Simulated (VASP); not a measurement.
# Cu in VASP: a series of runs

Runs on Cu. Level: PBEsol. Tasks: relaxation of the atoms.

All numbers are computed with VASP 6.6.1; they aren't measurements. Logs are shortened: lines on timing, memory, paths and dates and some standing lists are left out, and cuts for length are marked.

**1. The cell of the first run**

The cell holds a slab with vacuum, 5 atoms: a = 2.519 Å, b = 2.519 Å, c = 23.126 Å, α = 90.00°, β = 90.00°, γ = 90.00°.

**2. Relaxation of the atoms, PBEsol**

Input file INCAR:

```
SYSTEM = Cu
PREC = Accurate
ENCUT = 520
EDIFF = 1E-7
ISMEAR = -1
SIGMA = 0.05
LREAL = .False.
LASPH = .True.
NELM = 80
ALGO = Normal
ISIF = 2
LWAVE = .False.
LCHARG = .False.
LDIPOL = .True.
IDIPOL = 3
DIPOL = 0.5 0.5 0.500
GGA = PS
IBRION = 2
NSW = 60
EDIFFG = -0.01
KPAR = 2
```

Input file KPOINTS:

```
regular mesh
0
Gamma
  14 14 1
  0 0 0
```

Input file POSCAR:

```
Cu
1.0
    2.5192775978      0.0000000000      0.0000000000
    0.0000000000      2.5192775978      0.0000000000
    0.0000000000      0.0000000000     23.1256000000
Cu
5
Direct
    0.0000000000      0.0000000000      0.3459371198
    0.5000000000      0.5000000000      0.4229685597
    0.0000000000      0.0000000000      0.5000000000
    0.5000000000      0.5000000000      0.5770314403
    0.0000000000      0.0000000000      0.6540628802
```

Potentials or basis: VASP PAW PBE potentials, release 64 (Cu).

Run with:

```sh
$ cat potpaw_PBE.64/Cu/POTCAR > POTCAR
$ mpirun -np 2 vasp_std > vasp.out
```

OUTCAR:

```text
SYSTEM = Cu
   PREC = Accurate
   ENCUT = 520
   EDIFF = 1E-7
   ISMEAR = -1
   LREAL = .False.
   LASPH = .True.
   NELM = 80
   ISIF = 2
   GGA = PS
   IBRION = 2
   NSW = 60
   EDIFFG = -0.01

 ion  position               nearest neighbor table
   1  0.000  0.000  0.346-   2 2.52   2 2.52   2 2.52   2 2.52
   2  0.500  0.500  0.423-   1 2.52   1 2.52   1 2.52   1 2.52   3 2.52   3 2.52   3 2.52   3 2.52

   3  0.000  0.000  0.500-   2 2.52   4 2.52   2 2.52   4 2.52   2 2.52   4 2.52   2 2.52   4 2.52

   4  0.500  0.500  0.577-   5 2.52   5 2.52   5 2.52   5 2.52   3 2.52   3 2.52   3 2.52   3 2.52

   5  0.000  0.000  0.654-   4 2.52   4 2.52   4 2.52   4 2.52

  LATTYP: Found a simple tetragonal cell.
 ALAT       =     2.5192775978
 C/A-ratio  =     9.1794568491

  Lattice vectors:

 A1 = (   2.5192775978,   0.0000000000,   0.0000000000)
 A2 = (   0.0000000000,   2.5192775978,   0.0000000000)
 A3 = (   0.0000000000,   0.0000000000,  23.1256000000)

Analysis of symmetry for initial positions (statically):
=====================================================================
 Subroutine PRICEL returns:
 Original cell was already a primitive cell.

 Routine SETGRP: Setting up the symmetry group for a
 simple tetragonal supercell.

 Subroutine GETGRP returns: Found 16 space group operations
 (whereof 16 operations were pure point group operations)
 out of a pool of 16 trial point group operations.

The static configuration has the point symmetry D_4h.

Analysis of symmetry for dynamics (positions and initial velocities):
=====================================================================
 Subroutine PRICEL returns:
 Original cell was already a primitive cell.

 Routine SETGRP: Setting up the symmetry group for a
 simple tetragonal supercell.

 Subroutine GETGRP returns: Found 16 space group operations
 (whereof 16 operations were pure point group operations)
 out of a pool of 16 trial point group operations.

The dynamic configuration has the point symmetry D_4h.

 Subroutine INISYM returns: Found 16 space group operations
 (whereof 16 operations are pure point group operations),
 and found     1 'primitive' translations

----------------------------------------------------------------------------------------

                                     Primitive cell

  volume of cell :     146.7726

  direct lattice vectors                    reciprocal lattice vectors
     2.519277598  0.000000000  0.000000000     0.396939186  0.000000000  0.000000000
     0.000000000  2.519277598  0.000000000     0.000000000  0.396939186  0.000000000
     0.000000000  0.000000000 23.125600000     0.000000000  0.000000000  0.043242121

  length of vectors
     2.519277598  2.519277598 23.125600000     0.396939186  0.396939186  0.043242121

  position of ions in fractional coordinates (direct lattice)
     0.000000000  0.000000000  0.345937120
     0.500000000  0.500000000  0.422968560
     0.000000000  0.000000000  0.500000000
     0.500000000  0.500000000  0.577031440
     0.000000000  0.000000000  0.654062880

  ion indices of the primitive-cell ions
   primitive index   ion index
                 1           1
                 2           2
                 3           3
                 4           4
                 5           5

----------------------------------------------------------------------------------------

 KPOINTS: regular mesh

Automatic generation of k-mesh.
 Grid dimensions read from file:
 generate k-points for:   14   14    1

 Generating k-lattice:

  Cartesian coordinates                     Fractional coordinates (reciprocal lattice)
     0.028352799  0.000000000  0.000000000     0.071428571  0.000000000  0.000000000
     0.000000000  0.028352799  0.000000000     0.000000000  0.071428571  0.000000000
     0.000000000  0.000000000  0.043242121     0.000000000  0.000000000  1.000000000

  Length of vectors
     0.028352799  0.028352799  0.043242121

  Shift w.r.t. Gamma in fractional coordinates (k-lattice)
     0.000000000  0.000000000  0.000000000

 Subroutine IBZKPT returns following result:
 ===========================================

 Found     36 irreducible k-points:

 Following reciprocal coordinates:
            Coordinates               Weight
  0.000000  0.000000  0.000000      1.000000
  0.071429  0.000000  0.000000      4.000000
  0.142857  0.000000  0.000000      4.000000
  0.214286  0.000000  0.000000      4.000000
  0.285714  0.000000  0.000000      4.000000
  0.357143  0.000000  0.000000      4.000000
[... 16 lines left out ...]
  0.285714  0.214286  0.000000      8.000000
  0.357143  0.214286  0.000000      8.000000
 [... further k-points ...]
   k-points           NKPTS =     36   k-points in BZ     NKDIM =     36   number of bands    NBANDS=     33
   number of dos      NEDOS =    301   number of ions     NIONS =      5
   total plane-waves  NPLWV =  72000
   dimension x,y,z NGX =    20 NGY =   20 NGZ =  180
   dimension x,y,z NGXF=    40 NGYF=   40 NGZF=  360
   ions per type =               5
   NGX,Y,Z   is equivalent  to a cutoff of  13.20, 13.20, 12.94 a.u.
   NGXF,Y,Z  is equivalent  to a cutoff of  26.40, 26.40, 25.88 a.u.
 SYSTEM =  Cu
   PREC   = accura    normal or accurate (medium, high low for compatibility)
   ISTART =      0    job   : 0-new  1-cont  2-samecut
   ICHARG =      2    charge: 1-file 2-atom 10-const
   ISPIN  =      1    spin polarized calculation?
   LNONCOLLINEAR =      F non collinear calculations
   LSORBIT =      F    spin-orbit coupling
   LASPH  =      T    aspherical Exc in radial PAW
   ENCUT  =  520.0 eV  38.22 Ry    6.18 a.u.   4.68  4.68 43.00*2*pi/ulx,y,z
   NELM   =     80;   NELMIN=  2; NELMDL= -5     # of ELM steps
   EDIFF  = 0.1E-06   stopping-criterion for ELM
   LREAL  =      F    real-space projection
   EDIFFG = -.1E-01   stopping-criterion for IOM
   NSW    =     60    number of steps for IOM
   IBRION =      2    ionic relax: 0-MD 1-quasi-New 2-CG
   NFREE  =      1    steps in history (QN), initial steepest desc. (CG)
   ISIF   =      2    stress and relaxation
   ISYM   =      2    0-nonsym 1-usesym 2-fastsym
   POTIM  = 0.5000    time-step for ionic-motion
   TEBEG  =    0.0;   TEEND  =   0.0 temperature during run
   PSTRESS=    0.0 pullay stress
   NELECT =      55.0000    total number of electrons
   NUPDOWN=      -1.0000    fix difference up-down
   EMIN   =  10.00;   EMAX   =-10.00  energy-range for DOS
   EFERMI =   0.00;   METHOD = LEGACY
   ISMEAR =    -1;   SIGMA  =   0.05  broadening in eV -4-tet -1-fermi 0-gaus
   EFERMI_NEDOS =   21; number of points for ismear=-14 and -15
   IALGO  =     38    algorithm
   IMIX   =      4    mixing-type and parameters
     AMIX     =   0.40;   BMIX     =  1.00
     AMIX_MAG =   1.60;   BMIX_MAG =  1.00
  volume/ion in A,a.u.               =      29.35       198.09
  Fermi-wavevector in a.u.,A,eV,Ry     =   1.180268  2.230383 18.953365  1.393033
  Thomas-Fermi vector in A             =   2.316564
   LORBIT       =      0    0 simple, 1 ext, 2 COOP (PROOUT), +10 PAW based schemes
   GGA     = PS    functional components
   LHFCALC =     F    Hartree Fock is set to
   AEXX    =    0.0000 exact exchange contribution
   IVDW    =     0    specifies the selected vdW correction
   LEPSILON=     F    determine dielectric tensor
   LRPA    =     F    only Hartree local field effects (RPA)
 conjugate gradient relaxation of ions
 non-spin polarized calculation
  energy-cutoff  :      520.00
  volume of cell :      146.77
 maximum number of plane-waves:      4003
 NGX is ok and might be reduce to    20

--------------------------------------- Ionic step        1  -------------------------------------------

 number of electron      55.0000014 magnetization

 Free energy of the ion-electron system (eV)
  ---------------------------------------------------
  ext. energy  EPLUGINS =         0.00000000
  ---------------------------------------------------
  free energy    TOTEN  =       -20.11956734 eV

  energy without entropy =      -20.10291239  energy(sigma->0) =      -20.11123987

------------------------ aborting loop because EDIFF is reached ----------------------------------------

  FORCE on cell =-STRESS in cart. coord.  units (eV):
  Direction    XX          YY          ZZ          XY          YZ          ZX
  --------------------------------------------------------------------------------------
  -------------------------------------------------------------------------------------
  Total       -1.5879020     -1.5879020     -0.6019339      0.0000000      0.0000000      0.0000000
  in kB      -17.3336175    -17.3336175     -6.5707411      0.0000000      0.0000000      0.0000000
  external PRESSURE =     -13.7459920 kB  Pullay stress =       0.0000000 kB
[... 59 lines left out ...]
  FREE ENERGIE OF THE ION-ELECTRON SYSTEM (eV)
  ---------------------------------------------------
  free  energy   TOTEN  =       -20.1273824144 eV

  energy  without entropy=      -20.1110305271  energy(sigma->0) =      -20.11920647

 dipolmoment           0.000000      0.000000      0.000000 electrons x Angstroem

--------------------------------------- Ionic step        3  -------------------------------------------

 number of electron      54.9999962 magnetization

------------------------ aborting loop because EDIFF is reached ----------------------------------------
[... 151 lines left out ...]
--------------------------------------- Ionic step        7  -------------------------------------------

 number of electron      54.9999956 magnetization

 dipolmoment           0.000000      0.000000     -0.000000 electrons x Angstroem

 Free energy of the ion-electron system (eV)
  ---------------------------------------------------
  ext. energy  EPLUGINS =         0.00000000
  ---------------------------------------------------
  free energy    TOTEN  =       -20.13079258 eV

  energy without entropy =      -20.11482237  energy(sigma->0) =      -20.12280747

 E-fermi :   0.3088     XC(G=0):  -5.8600

 val. band max:        0.2755851030   @ k =   0.5000   0.1429   0.0000
 cond. band min:       0.3109568297   @ k =   0.4286   0.3571   0.0000
 fundamental gap:      0.0353717267
 Fermi energy:         0.3087917441

 k-point     1 :       0.0000    0.0000    0.0000
  band No.  band energies     occupation
      1      -9.0289      2.00000
      2      -7.8851      2.00000
      3      -6.1318      2.00000
      4      -4.8515      2.00000
      5      -4.7493      2.00000
      6      -4.2544      2.00000
[... 853 lines left out ...]
     32       5.4357      0.00000
     33       6.9056      0.00000

 [... further k-points ...]

------------------------ aborting loop because EDIFF is reached ----------------------------------------

 vacuum level on the upper side and lower side of the slab       (xc-potential included)        -0.008        -0.008

  FORCE on cell =-STRESS in cart. coord.  units (eV):
  Direction    XX          YY          ZZ          XY          YZ          ZX
  --------------------------------------------------------------------------------------
  -------------------------------------------------------------------------------------
  Total       -1.1202626     -1.1202626     -0.0685212      0.0000000      0.0000000      0.0000000
  in kB      -12.2288423    -12.2288423     -0.7479805      0.0000000      0.0000000      0.0000000
  external PRESSURE =      -8.4018884 kB  Pullay stress =       0.0000000 kB
[... 20 lines left out ...]
  FREE ENERGIE OF THE ION-ELECTRON SYSTEM (eV)
  ---------------------------------------------------
  free  energy   TOTEN  =       -20.1307925793 eV

  energy  without entropy=      -20.1148223662  energy(sigma->0) =      -20.12280747

 reached required accuracy - stopping structural energy minimisation

 vacuum level on the upper side and lower side of the slab         4.865         4.865
```

Run time: 7 min. Hardware: 2 MPI ranks of Intel Xeon 6975P-C (Granite Rapids), shared host; peak memory 0.31 GiB.

What came out:

| Property | Result |
| --- | --- |
| Free energy | -20.1308 eV |
| Energy gained by relaxing | 2.2 meV/atom |
| Ionic steps | 7 |
| Largest force after relaxing | 0.009 eV/Å |
| Band gap on the k mesh | zero (an odd number of electrons rules out a gap without spin polarisation) |

Forces in eV/Å, atoms in the order of the input:
```
Cu   0.000  0.000  0.001
Cu   0.000  0.000  0.009
Cu   0.000  0.000  0.000
Cu   0.000  0.000 -0.009
Cu   0.000  0.000 -0.001
```

Step by step:
| step | energy change (eV) | largest force (eV/Å) | pressure (GPa) |
| --- | --- | --- | --- |
| 1 | 0.0000 | 0.2543 | -1.37 |
| 2 | -0.0078 | 0.1180 | -1.24 |
| 3 | -0.0104 | 0.0289 | -1.09 |
| 4 | -0.0104 | 0.0261 | -1.08 |
| 5 | -0.0105 | 0.0242 | -1.06 |
| 6 | -0.0109 | 0.0189 | -0.99 |
| 7 | -0.0112 | 0.0086 | -0.84 |

Final structure:
```
Cu
1.0
     2.51928    0.00000    0.00000
     0.00000    2.51928    0.00000
     0.00000    0.00000   23.12560
Cu
5
Direct
  0.00000 0.00000 0.34755
  0.50000 0.50000 0.42240
  0.00000 0.00000 0.50000
  0.50000 0.50000 0.57760
  0.00000 0.00000 0.65245
```

Caveat: the PAW data sets were made with another functional, which shifts forces and pressure a little.

**3. Relaxation of the atoms, PBEsol**

Input file INCAR:

```
SYSTEM = Cu
PREC = Accurate
ENCUT = 520
EDIFF = 1E-7
ISMEAR = -1
SIGMA = 0.05
LREAL = .FALSE.
LASPH = .TRUE.
NELM = 80
ALGO = Normal
ISIF = 2
LWAVE = .FALSE.
LCHARG = .FALSE.
LDIPOL = .TRUE.
IDIPOL = 3
DIPOL = 0.5 0.5 0.500
GGA = PS
IBRION = 2
NSW = 32
EDIFFG = -0.01
KPAR = 2
```

Input file KPOINTS:

```
regular mesh
0
G
  14 14 1
  0 0 0
```

Input file POSCAR:

```
Cu
1.0
    2.5192775978      0.0000000000      0.0000000000
    0.0000000000      2.5192775978      0.0000000000
    0.0000000000      0.0000000000     23.1256000000
Cu
5
Direct
    0.0000000000      0.0000000000      0.3480514485
    0.5000000000      0.5000000000      0.4226331525
    0.0000000000      0.0000000000      0.5000000554
    0.5000000000      0.5000000000      0.5773668408
    0.0000000000      0.0000000000      0.6519485028
```

Potentials or basis: VASP PAW PBE potentials, release 64 (Cu).

Run with:

```sh
$ cat potpaw_PBE.64/Cu/POTCAR > POTCAR
$ mpirun -np 2 vasp_std > vasp.out
```

Run time: 4.5 min. Hardware: 2 MPI ranks of Intel Xeon 6975P-C (Granite Rapids), shared host; peak memory 0.31 GiB.

Results (log left out):

```yaml
Free_energy: -20.1308 eV
Energy_gained_by_relaxing: 0.0 meV/atom
Ionic_steps: 5
Largest_force_after_relaxing: 0.006 eV/Å
Band_gap_on_the_k_mesh: zero (an odd number of electrons rules out a gap without spin polarisation)
```

Forces on the atoms (eV/Å):
```
Cu   0.000  0.000 -0.003
Cu   0.000  0.000 -0.006
Cu   0.000  0.000  0.000
Cu   0.000  0.000  0.006
Cu   0.000  0.000  0.003
```

The path:
| step | energy change (eV) | largest force (eV/Å) | pressure (GPa) |
| --- | --- | --- | --- |
| 1 | 0.0000 | 0.0254 | -0.66 |
| 2 | -0.0001 | 0.0171 | -0.67 |
| 3 | -0.0001 | 0.0121 | -0.71 |
| 4 | -0.0001 | 0.0108 | -0.72 |
| 5 | -0.0002 | 0.0064 | -0.76 |

Final structure:
```
Cu
1.0
     2.51928    0.00000    0.00000
     0.00000    2.51928    0.00000
     0.00000    0.00000   23.12560
Cu
5
Direct
  0.00000 0.00000 0.34780
  0.50000 0.50000 0.42260
  0.00000 0.00000 0.50000
  0.50000 0.50000 0.57740
  0.00000 0.00000 0.65220
```

Levels at points of the mesh, in eV from the Fermi level:
| k point | band 24 | band 25 | band 26 | band 27 | band 28 | band 29 | band 30 | band 31 | band 32 | band 33 |
| --- | --- | --- | --- | --- | --- | --- | --- | --- | --- | --- |
| (0.00, 0.00, 0.00) | -1.70 | -1.70 | -1.54 | -1.53 | -1.52 | -1.52 | -0.12 | 1.18 | 4.32 | 4.70 |
| (0.50, 0.00, 0.00) | -1.67 | -1.59 | -0.68 | -0.45 | -0.26 | -0.11 | -0.11 | 3.27 | 3.63 | 5.15 |
| (0.50, 0.50, 0.00) | -1.15 | -1.15 | 2.15 | 2.15 | 3.87 | 3.87 | 6.23 | 6.23 | 7.55 | 7.59 |

Caveat: the PAW data sets were made with another functional, which shifts forces and pressure a little.

The gap in the log of VASP goes by the Fermi energy; the results here count the filled bands.